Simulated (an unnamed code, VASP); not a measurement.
# Si3Sb2Te in VASP and in the unnamed code

Contents of INCAR:

```
PREC = Accurate
ENCUT = 500
EDIFF = 1E-7
ISMEAR = 0
SIGMA = 0.2
LREAL = False
LASPH = True
NELM = 120
ALGO = Normal
ISIF = 3
LWAVE = False
LCHARG = False
GGA = PE
IBRION = 2
NSW = 36
EDIFFG = -0.08
GGA_COMPAT = False
NELMIN = 4
```

File KPOINTS:

```
Automatic mesh
0
Gamma
  4 4 2
```

Contents of POSCAR:

```
Si3Sb2Te
1.0
    4.5420990200      0.0000000000      0.0000000000
   -2.2710495100      3.9335731400      0.0000000000
    0.0000000000      0.0000000000      7.6073846600
Si Sb Te
3 2 1
Direct
    0.0000000000      0.0000000000      0.2195852000
    0.0000000000      0.0000000000      0.7804148000
    0.0000000000      0.0000000000      0.0000000000
    0.3333333300      0.6666666700      0.8474093700
    0.6666666700      0.3333333300      0.1525906300
    0.0000000000      0.0000000000      0.5000000000
```

Input for the unnamed code:

```yaml
crystal:
  lattice:
    - [4.54209902, 0.0, 0.0]
    - [-2.27104951, 3.93357314, 0.0]
    - [0.0, 0.0, 7.60738466]
  atoms:
    - { symbol: Si, position: [0.0, 0.0, 0.2195852] }
    - { symbol: Si, position: [0.0, 0.0, 0.7804148] }
    - { symbol: Si, position: [0.0, 0.0, 0.0] }
    - { symbol: Sb, position: [0.33333333, 0.66666667, 0.84740937] }
    - { symbol: Sb, position: [0.66666667, 0.33333333, 0.15259063] }
    - { symbol: Te, position: [0.0, 0.0, 0.5] }
basis:
  ecutwfc: 420
kpoints:
  mp_grid: { grid: [4, 4, 2] }
hamiltonian:
  xc: pbe
scf:
  occupations: { method: gaussian, width: 0.2 }
  lower_state_search: "off"
output:
  forces: true
  stress: true
  eigenvalues: true
relax:
  adjacent_minimum: "off"
  f_tol: 0.08
  max_steps: 16
  cell: { stress_tol: 0.8 }
```

Alike in both runs: task relaxation of cell and atoms; functional PBE; k mesh 4 × 4 × 2; occupations gaussian, width 0.2 eV; no spin polarisation.

|  | VASP | unnamed code |
| --- | --- | --- |
| version | VASP 6.6.1 | unnamed code |
| potentials or method | VASP PAW PBE potentials, release 64 (Si, Sb, Te), cutoff 500 eV | scalar-relativistic, plane waves, PAW |
| valence electrons in the cell | 28 | 58 |

```tsv
	VASP	unnamed code	unnamed code less VASP
gap on the k mesh at the Fermi level, each at its own relaxed structure (eV)	none	none	-
relaxed volume (Å³/atom)	28.93	28.66	-0.273
relaxed cell length with the largest relative difference (Å)	4.390	4.369	-0.0207
```

A gap of «none» marks a metal or a gap that the smearing closes. VASP's potentials hold 28 valence electrons a cell and the unnamed code's 58, so a difference there can come from the potentials and not from the codes.

The k mesh is coarse, so the values compare programs but aren't converged. Neither program's run includes spin-orbit coupling. Noted on VASP's run: the volume moved by over 15 %.

How long it took:

- unnamed code: 51 s of wall time on 1 thread of an Intel Xeon Platinum 8375C (Ice Lake), started by `dft run input.yaml --threads 1 --pin off --max-ram 2560MiB --backend cpu --events-out ev --progress --plain --runs-dir out`.

Each run was timed once on a host shared with other jobs, which can slow it. The unnamed code's time covers its whole relaxation, of 13 steps. The unnamed code was a development build.
